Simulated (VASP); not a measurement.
# Ca3CdF8 (Cmmm) in VASP: settings compared

Aim: see how the results for Ca3CdF8 move with the level of theory and the settings. Levels: r2SCAN, HSE06, PBE0. Tasks: single point.

All numbers are computed with VASP 6.6.1; they aren't measurements. Logs are shortened: lines on timing, memory, paths and dates and some standing lists are left out, and cuts for length are marked.

## 1. The cell of the first run

It takes space group Cmmm (No. 65, orthorhombic). The conventional cell has a = 7.679 Å, b = 10.854 Å, c = 3.835 Å, α = 90.00°, β = 90.00°, γ = 90.00°. Cd (site symmetry mmm) has 8 F at 2.34 Å within 3.1 Å. Within 3.1 Å of F (site symmetry m2m) lie 4 Ca at 2.35 Å and 6 F at 2.72 Å. Within 3.1 Å of F (site symmetry m2m) lie 2 Cd at 2.34 Å and 2 Ca at 2.35 Å and 6 F at 2.70 to 2.72 Å. F (site symmetry m) has 1 Cd at 2.34 Å and 3 Ca at 2.35 to 2.36 Å and 6 F at 2.71 to 2.72 Å within 3.1 Å. Ca (site symmetry 2/m) has 8 F at 2.35 Å within 3.1 Å. Ca (site symmetry mmm) has 8 F at 2.35 to 2.36 Å within 3.1 Å.

## 2. Single point, r2SCAN

POSCAR

```
Ca3CdF8
1.0
    3.8394894788     -5.4268059868      0.0000000000
    3.8394894788      5.4268059868      0.0000000000
    0.0000000000      0.0000000000      3.8351425903
Cd F Ca
1 8 3
Direct
    0.0000000000      0.0000000000      0.0000000000
    0.3746346776      0.6253653224      0.5000000000
    0.1243384212      0.8756615788      0.5000000000
    0.8757082325      0.6261540446      0.0000000000
    0.6261540446      0.8757082325      0.0000000000
    0.3738459554      0.1242917675      0.0000000000
    0.1242917675      0.3738459554      0.0000000000
    0.8756615788      0.1243384212      0.5000000000
    0.6253653224      0.3746346776      0.5000000000
    0.5000000000      0.0000000000      0.5000000000
    0.0000000000      0.5000000000      0.5000000000
    0.5000000000      0.5000000000      0.0000000000
```

INCAR.step1

```
PREC     = Accurate       # precision mode
ENCUT    = 520            # plane-wave cutoff, eV
ISMEAR   = -1             # smearing method
SIGMA    = 0.02           # smearing width, eV
LREAL    = False          # projectors in reciprocal space
LASPH    = True           # aspherical terms in the spheres
NELM     = 80             # most SCF steps
NBANDS   = 61             # bands
GGA      = PE             # functional
ALGO     = Normal         # electronic algorithm
EDIFF    = 1E-4           # SCF threshold, eV
LWAVE    = True           # write WAVECAR
LCHARG   = False          # write CHGCAR
```

INCAR.step2

```
PREC     = Accurate       # precision mode
ENCUT    = 520            # plane-wave cutoff, eV
EDIFF    = 1E-6           # SCF threshold, eV
ISMEAR   = -1             # smearing method
SIGMA    = 0.02           # smearing width, eV
LREAL    = False          # projectors in reciprocal space
LASPH    = True           # aspherical terms in the spheres
NELM     = 80             # most SCF steps
ALGO     = Normal         # electronic algorithm
ISIF     = 2              # what is computed and relaxed
LWAVE    = False          # write WAVECAR
LCHARG   = True           # write CHGCAR
METAGGA  = R2SCAN         # meta-GGA
LMIXTAU  = True         
LELF     = True           # ELF
LVHAR    = True         
NBANDS   = 61             # bands
ISTART   = 1
```

KPOINTS

```
Automatic mesh
0
Gamma
  4 4 6
```

Potentials or basis: VASP PAW PBE potentials, release 64 (Cd, F, Ca_sv).

Command:

```sh
cat potpaw_PBE.64/Cd/POTCAR potpaw_PBE.64/F/POTCAR potpaw_PBE.64/Ca_sv/POTCAR > POTCAR
cp INCAR.step1 INCAR
mpirun -np 1 vasp_std > vasp.out
cp INCAR.step2 INCAR
mpirun -np 1 vasp_std > vasp.out
```

OUTCAR:

```text
PREC = Accurate
   ENCUT = 520
   EDIFF = 1E-6
   ISMEAR = -1
   LREAL = False
   LASPH = True
   NELM = 80
   ISIF = 2
   METAGGA = R2SCAN
   ISTART = 1

 ion  position               nearest neighbor table
   1  0.000  0.000  0.000-   4 2.34   5 2.34   6 2.34   7 2.34   3 2.34   8 2.34   3 2.34   8 2.34

   2  0.375  0.625  0.500-  10 2.35  11 2.35  12 2.35  12 2.35
   3  0.124  0.876  0.500-   1 2.34   1 2.34  11 2.35  10 2.35
   4  0.876  0.626  0.000-   1 2.34  11 2.35  11 2.35  12 2.36
   5  0.626  0.876  0.000-   1 2.34  10 2.35  10 2.35  12 2.36
   6  0.374  0.124  0.000-   1 2.34  10 2.35  10 2.35  12 2.36
   7  0.124  0.374  0.000-   1 2.34  11 2.35  11 2.35  12 2.36
   8  0.876  0.124  0.500-   1 2.34   1 2.34  11 2.35  10 2.35
   9  0.625  0.375  0.500-  10 2.35  11 2.35  12 2.35  12 2.35
  10  0.500  0.000  0.500-   2 2.35   9 2.35   6 2.35   5 2.35   5 2.35   6 2.35   8 2.35   3 2.35

  11  0.000  0.500  0.500-   2 2.35   9 2.35   7 2.35   4 2.35   4 2.35   7 2.35   8 2.35   3 2.35

  12  0.500  0.500  0.000-   2 2.35   9 2.35   2 2.35   9 2.35   7 2.36   4 2.36   5 2.36   6 2.36

  LATTYP: Found a base centered orthorhombic cell.
 ALAT       =     7.6789789576
 B/A-ratio  =     1.4134186372
 C/A-ratio  =     0.4994339236

  Lattice vectors:

 A1 = (   3.8394894788,  -5.4268059868,   0.0000000000)
 A2 = (   3.8394894788,   5.4268059868,   0.0000000000)
 A3 = (   0.0000000000,   0.0000000000,   3.8351425903)

Analysis of symmetry for initial positions (statically):
=====================================================================
 Subroutine PRICEL returns:
 Original cell was already a primitive cell.

 Routine SETGRP: Setting up the symmetry group for a
 base centered orthorhombic supercell.

 Subroutine GETGRP returns: Found  8 space group operations
 (whereof  8 operations were pure point group operations)
 out of a pool of  8 trial point group operations.

The static configuration has the point symmetry D_2h.

Analysis of symmetry for dynamics (positions and initial velocities):
=====================================================================
 Subroutine PRICEL returns:
 Original cell was already a primitive cell.

 Routine SETGRP: Setting up the symmetry group for a
 base centered orthorhombic supercell.

 Subroutine GETGRP returns: Found  8 space group operations
 (whereof  8 operations were pure point group operations)
 out of a pool of  8 trial point group operations.

The dynamic configuration has the point symmetry D_2h.

 Subroutine INISYM returns: Found  8 space group operations
 (whereof  8 operations are pure point group operations),
 and found     1 'primitive' translations

----------------------------------------------------------------------------------------

                                     Primitive cell

  volume of cell :     159.8193

  direct lattice vectors                    reciprocal lattice vectors
     3.839489479 -5.426805987  0.000000000     0.130225647 -0.092135227  0.000000000
     3.839489479  5.426805987  0.000000000     0.130225647  0.092135227  0.000000000
     0.000000000  0.000000000  3.835142590     0.000000000  0.000000000  0.260746498

  length of vectors
     6.647699051  6.647699051  3.835142590     0.159523099  0.159523099  0.260746498

  position of ions in fractional coordinates (direct lattice)
     0.000000000  0.000000000  0.000000000
     0.374634678  0.625365322  0.500000000
     0.124338421  0.875661579  0.500000000
     0.875708233  0.626154045  0.000000000
     0.626154045  0.875708233  0.000000000
     0.373845955  0.124291767  0.000000000
     0.124291767  0.373845955  0.000000000
     0.875661579  0.124338421  0.500000000
     0.625365322  0.374634678  0.500000000
     0.500000000  0.000000000  0.500000000
     0.000000000  0.500000000  0.500000000
     0.500000000  0.500000000  0.000000000

  ion indices of the primitive-cell ions
   primitive index   ion index
                 1           1
                 2           2
                 3           3
                 4           4
[... 52 lines left out ...]
  ---------------------------------------------------
  ext. energy  EPLUGINS =         0.00000000
  ---------------------------------------------------
  free energy    TOTEN  =      -111.54894823 eV

  energy without entropy =     -111.54894823  energy(sigma->0) =     -111.54894823

 E-fermi :  -1.0180     XC(G=0): -10.4918

 val. band max:       -1.4900972201   @ k =   0.0000   0.0000   0.5000
 cond. band min:       4.4998436487   @ k =   0.0000   0.0000   0.0000
 fundamental gap:      5.9899408688
 Fermi energy:        -1.0179612044

 k-point     1 :       0.0000    0.0000    0.0000
  band No.  band energies     occupation
      1     -38.8465      2.00000
      2     -38.8003      2.00000
      3     -38.7960      2.00000
      4     -22.9994      2.00000
      5     -22.8762      2.00000
      6     -22.7646      2.00000
[... 53 lines left out ...]
     60       9.2574      0.00000
     61       9.4652      0.00000

 k-point     2 :       0.2500    0.0000    0.0000
  band No.  band energies     occupation
      1     -38.8444      2.00000
      2     -38.8010      2.00000
      3     -38.7974      2.00000
      4     -22.9674      2.00000
      5     -22.9190      2.00000
      6     -22.7838      2.00000
[... 53 lines left out ...]
     60       9.6272      0.00000
     61       9.9501      0.00000

 k-point     3 :       0.5000    0.0000    0.0000
  band No.  band energies     occupation
      1     -38.8422      2.00000
      2     -38.8023      2.00000
      3     -38.7984      2.00000
      4     -22.9663      2.00000
      5     -22.9032      2.00000
      6     -22.8286      2.00000
[... 1333 lines left out ...]
     60       9.4978      0.00000
     61       9.5490      0.00000

 k-point    24 :       0.5000    0.0000    0.5000
  band No.  band energies     occupation
      1     -38.8257      2.00000
      2     -38.7897      2.00000
      3     -38.7897      2.00000
      4     -22.9221      2.00000
      5     -22.9080      2.00000
      6     -22.8062      2.00000
[... 53 lines left out ...]
     60       9.4833      0.00000
     61       9.5979      0.00000

 [... further k-points ...]

------------------------ aborting loop because EDIFF is reached ----------------------------------------

  FORCE on cell =-STRESS in cart. coord.  units (eV):
  Direction    XX          YY          ZZ          XY          YZ          ZX
  --------------------------------------------------------------------------------------
  -------------------------------------------------------------------------------------
  Total        0.7262302      0.7267495      0.7352319      0.0000000      0.0000000      0.0000000
  in kB        7.2804061      7.2856118      7.3706476      0.0000000      0.0000000      0.0000000
  external PRESSURE =       7.3122218 kB  Pullay stress =       0.0000000 kB

 VOLUME and BASIS-vectors are now :
 -----------------------------------------------------------------------------
  energy-cutoff  :      520.00
  volume of cell :      159.82
      direct lattice vectors                 reciprocal lattice vectors
     3.839489479 -5.426805987  0.000000000     0.130225647 -0.092135227  0.000000000
     3.839489479  5.426805987  0.000000000     0.130225647  0.092135227  0.000000000
     0.000000000  0.000000000  3.835142590     0.000000000  0.000000000  0.260746498

 POSITION                                       TOTAL-FORCE (eV/Angst)
 -----------------------------------------------------------------------------------
      0.00000      0.00000      0.00000        -0.000000      0.000000     -0.000000
      3.83949      1.36067      1.91757        -0.000000      0.000669     -0.000000
      3.83949      4.07729      1.91757        -0.000000     -0.015227     -0.000000
      5.76638     -1.35428      0.00000        -0.011541     -0.006022      0.000000
      5.76638      1.35428      0.00000        -0.011541      0.006022     -0.000000
      1.91259     -1.35428      0.00000         0.011541     -0.006022     -0.000000
      1.91259      1.35428      0.00000         0.011541      0.006022     -0.000000
      3.83949     -4.07729      1.91757        -0.000000      0.015227     -0.000000
      3.83949     -1.36067      1.91757        -0.000000     -0.000669      0.000000
      1.91974     -2.71340      1.91757         0.000000      0.000000     -0.000000
      1.91974      2.71340      1.91757        -0.000000      0.000000     -0.000000
      3.83949      0.00000      0.00000        -0.000000      0.000000     -0.000000
 -----------------------------------------------------------------------------------
    total drift:                                0.000000     -0.000000     -0.000000

  FREE ENERGIE OF THE ION-ELECTRON SYSTEM (eV)
  ---------------------------------------------------
  free  energy   TOTEN  =      -111.5489482276 eV

  energy  without entropy=     -111.5489482276  energy(sigma->0) =     -111.54894823
```

Run time: 8 min. Hardware: 1 thread of Intel Xeon 6975P-C (Granite Rapids), shared host; peak memory 0.42 GiB.

What came out:

```
Free energy            : -111.5489 eV
Pressure               : 0.7 GPa
Largest force          : 0.015 eV/Å
Band gap on the k mesh : 5.99 eV (least direct gap 6.05 eV)
```

Forces on the atoms (eV/Å):
```
Cd   0.000  0.000  0.000
F    0.000  0.001  0.000
F    0.000 -0.015  0.000
F   -0.012 -0.006  0.000
F   -0.012  0.006  0.000
F    0.012 -0.006  0.000
F    0.012  0.006  0.000
F    0.000  0.015  0.000
F    0.000 -0.001  0.000
Ca   0.000  0.000  0.000
Ca   0.000  0.000  0.000
Ca   0.000  0.000  0.000
```

Levels at points of the mesh, in eV from the valence-band top:
```csv
k point,band 45,band 46,band 47,band 48,band 49,band 50,band 51,band 52,band 53,band 54
"(0.00, 0.00, 0.00)",-0.50,-0.50,-0.24,-0.21,-0.06,5.99,8.84,9.94,9.95,10.10
"(0.50, 0.00, 0.00)",-0.67,-0.63,-0.40,-0.24,-0.10,6.70,8.77,9.04,9.45,9.97
"(0.50, 0.50, 0.00)",-0.53,-0.48,-0.44,-0.06,-0.05,6.92,8.80,9.18,9.42,9.99
"(0.00, 0.00, 0.50)",-0.47,-0.31,-0.30,-0.21,0.00,8.18,8.95,9.16,9.38,9.97
"(0.50, 0.00, 0.50)",-0.62,-0.59,-0.38,-0.14,-0.11,8.33,9.01,9.03,9.35,9.91
"(0.50, 0.50, 0.50)",-0.33,-0.22,-0.21,-0.20,-0.04,8.05,9.02,9.03,10.10,10.11
```

Caveat: the PAW data sets were made with another functional, which shifts forces and pressure a little. A k mesh can miss the band edges.

## 3. Single point, HSE06

POSCAR is that of step 2.

INCAR.step1

```
ALGO = Normal ; EDIFF = 1E-5
ENCUT = 520 ; GGA = PE
ISIF = 2 ; ISMEAR = 0
KPAR = 4 ; LASPH = T
LCHARG = F ; LREAL = F
LWAVE = T ; NBANDS = 61
NELM = 60 ; PREC = Accurate
SIGMA = 0.01
```

INCAR.step2

```
ALGO = Normal ; EDIFF = 1E-6
ENCUT = 520 ; GGA = PE
HFSCREEN = 0.2079 ; ISIF = 2
ISMEAR = 0 ; ISTART = 1
KPAR = 4 ; LASPH = T
LCHARG = F ; LHFCALC = T
LREAL = F ; LWAVE = F
NBANDS = 61 ; NELM = 60
PREC = Accurate ; PRECFOCK = Fast
SIGMA = 0.01
```

KPOINTS

```
k-points
0
Gamma
  2 2 4
```

Potentials or basis: VASP PAW PBE potentials, release 64 (Cd, F, Ca_sv).

Command:

```sh
cat potpaw_PBE.64/Cd/POTCAR potpaw_PBE.64/F/POTCAR potpaw_PBE.64/Ca_sv/POTCAR > POTCAR
cp INCAR.step1 INCAR
mpirun -np 4 vasp_std > vasp.out
cp INCAR.step2 INCAR
mpirun -np 4 vasp_std > vasp.out
```

It took 15 min on 4 MPI ranks of Intel Xeon Platinum 8488C (Sapphire Rapids), shared host; peak memory 0.45 GiB.

The run converged. Its results:

| Item | Value |
| --- | --- |
| Free energy | -76.1329 eV |
| Pressure | 2.0 GPa |
| Largest force | 0.029 eV/Å |
| Band gap on the k mesh | 7.41 eV (least direct gap 7.48 eV) |

Forces on the atoms (eV/Å):
```
Cd   0.000  0.000  0.000
F    0.000 -0.002  0.000
F    0.000 -0.029  0.000
F   -0.022 -0.014  0.000
F   -0.022  0.014  0.000
F    0.022 -0.014  0.000
F    0.022  0.014  0.000
F    0.000  0.029  0.000
F    0.000  0.002  0.000
Ca   0.000  0.000  0.000
Ca   0.000  0.000  0.000
Ca   0.000  0.000  0.000
```

Levels at points of the mesh, in eV from the valence-band top:
| k point | band 45 | band 46 | band 47 | band 48 | band 49 | band 50 | band 51 | band 52 | band 53 | band 54 |
| --- | --- | --- | --- | --- | --- | --- | --- | --- | --- | --- |
| (0.00, 0.00, 0.00) | -0.54 | -0.54 | -0.26 | -0.23 | -0.07 | 7.41 | 10.52 | 11.65 | 11.74 | 11.74 |
| (0.50, 0.00, 0.00) | -0.73 | -0.67 | -0.44 | -0.27 | -0.11 | 8.15 | 10.21 | 10.72 | 11.18 | 11.76 |
| (0.50, 0.50, 0.00) | -0.57 | -0.51 | -0.49 | -0.08 | -0.06 | 8.39 | 10.31 | 10.80 | 11.14 | 11.62 |
| (0.00, 0.00, 0.50) | -0.50 | -0.33 | -0.32 | -0.23 | 0.00 | 9.70 | 10.65 | 10.78 | 11.11 | 11.74 |
| (0.50, 0.00, 0.50) | -0.67 | -0.65 | -0.41 | -0.15 | -0.12 | 9.87 | 10.69 | 10.73 | 11.07 | 11.66 |
| (0.50, 0.50, 0.50) | -0.35 | -0.24 | -0.23 | -0.22 | -0.04 | 9.60 | 10.70 | 10.73 | 11.91 | 11.93 |

Caveat: the k points lie up to 0.50 Å⁻¹ apart; the PAW data sets were made with another functional, which shifts forces and pressure a little. A k mesh can miss the band edges.

## 4. Single point, PBE0

POSCAR is that of step 3.

INCAR.step1

```
SYSTEM = Ca3CdF8
ALGO = Normal
EDIFF = 1E-5
ENCUT = 520
GGA = PE
ISIF = 2
ISMEAR = 0
KPAR = 4
LASPH = .True.
LCHARG = .False.
LREAL = .False.
LWAVE = .True.
NBANDS = 61
NELM = 80
PREC = Accurate
SIGMA = 0.01
```

INCAR.step2

```
SYSTEM = Ca3CdF8
AEXX = 0.25
ALGO = Normal
EDIFF = 1E-6
ENCUT = 520
GGA = PE
ISIF = 2
ISMEAR = 0
ISTART = 1
KPAR = 4
LASPH = .True.
LCHARG = .False.
LHFCALC = .True.
LREAL = .False.
LWAVE = .False.
NBANDS = 61
NELM = 80
PREC = Accurate
PRECFOCK = Fast
SIGMA = 0.01
```

KPOINTS

```
k-points
0
Gamma
  2 2 4
  0 0 0
```

Command:

```sh
cat potpaw_PBE.64/Cd/POTCAR potpaw_PBE.64/F/POTCAR potpaw_PBE.64/Ca_sv/POTCAR > POTCAR
cp INCAR.step1 INCAR
mpirun -np 4 vasp_std > vasp.out
cp INCAR.step2 INCAR
mpirun -np 4 vasp_std > vasp.out
```

It took 16 min on 4 MPI ranks of Intel Xeon Platinum 8488C (Sapphire Rapids), shared host; peak memory 0.36 GiB.

Results (log left out):

```yaml
Free_energy: -79.0917 eV
Pressure: 1.7 GPa
Largest_force: 0.026 eV/Å
Band_gap_on_the_k_mesh: 8.19 eV (least direct gap 8.26 eV)
```

Forces on the atoms (eV/Å):
```
Cd   0.000  0.000  0.000
F    0.000 -0.001  0.000
F    0.000 -0.026  0.000
F   -0.020 -0.013  0.000
F   -0.020  0.013  0.000
F    0.020 -0.013  0.000
F    0.020  0.013  0.000
F    0.000  0.026  0.000
F    0.000  0.001  0.000
Ca   0.000  0.000  0.000
Ca   0.000  0.000  0.000
Ca   0.000  0.000  0.000
```

Levels at points of the mesh, in eV from the valence-band top:
| k point | band 45 | band 46 | band 47 | band 48 | band 49 | band 50 | band 51 | band 52 | band 53 | band 54 |
| --- | --- | --- | --- | --- | --- | --- | --- | --- | --- | --- |
| (0.00, 0.00, 0.00) | -0.54 | -0.54 | -0.26 | -0.23 | -0.07 | 8.19 | 11.32 | 12.45 | 12.54 | 12.55 |
| (0.50, 0.00, 0.00) | -0.73 | -0.68 | -0.44 | -0.27 | -0.11 | 8.94 | 10.99 | 11.51 | 11.98 | 12.57 |
| (0.50, 0.50, 0.00) | -0.57 | -0.51 | -0.49 | -0.08 | -0.06 | 9.18 | 11.10 | 11.59 | 11.95 | 12.42 |
| (0.00, 0.00, 0.50) | -0.51 | -0.34 | -0.32 | -0.23 | 0.00 | 10.50 | 11.45 | 11.57 | 11.91 | 12.54 |
| (0.50, 0.00, 0.50) | -0.67 | -0.65 | -0.41 | -0.15 | -0.12 | 10.66 | 11.48 | 11.53 | 11.87 | 12.46 |
| (0.50, 0.50, 0.50) | -0.36 | -0.24 | -0.24 | -0.23 | -0.04 | 10.40 | 11.50 | 11.53 | 12.72 | 12.74 |

Caveat: the k points lie up to 0.50 Å⁻¹ apart; the PAW data sets were made with another functional, which shifts forces and pressure a little. A k mesh can miss the band edges.

## 5. Overview

| level | k mesh | smearing | grid for exact exchange (PRECFOCK) | share of exact exchange | screening parameter | gap on the mesh (eV) | pressure (GPa) | largest force (eV/Å) |
| --- | --- | --- | --- | --- | --- | --- | --- | --- |
| r2SCAN | 4 × 4 × 6 | fermi-dirac 0.02 eV | - | - | - | 5.99 | 0.7 | 0.02 |
| HSE06 | 2 × 2 × 4 | gaussian 0.01 eV | Fast | 0.25 | 0.2079 1/Å | 7.41 | 2.0 | 0.03 |
| PBE0 | 2 × 2 × 4 | gaussian 0.01 eV | Fast | 0.25 | - | 8.19 | 1.7 | 0.03 |

Alike in all rows: task single point; potentials or basis VASP PAW PBE potentials, release 64 (Cd, F, Ca_sv); no spin polarisation; cell a = 6.648, b = 6.648, c = 3.835 Å, angles 90.0, 90.0, 109.4°, 12 atoms; cutoff (eV) 520.

Caveats: some runs use coarse meshes; the PAW data sets were made with another functional, which shifts forces and pressure a little.

Absolute energies hang on the potentials; compare differences alone.
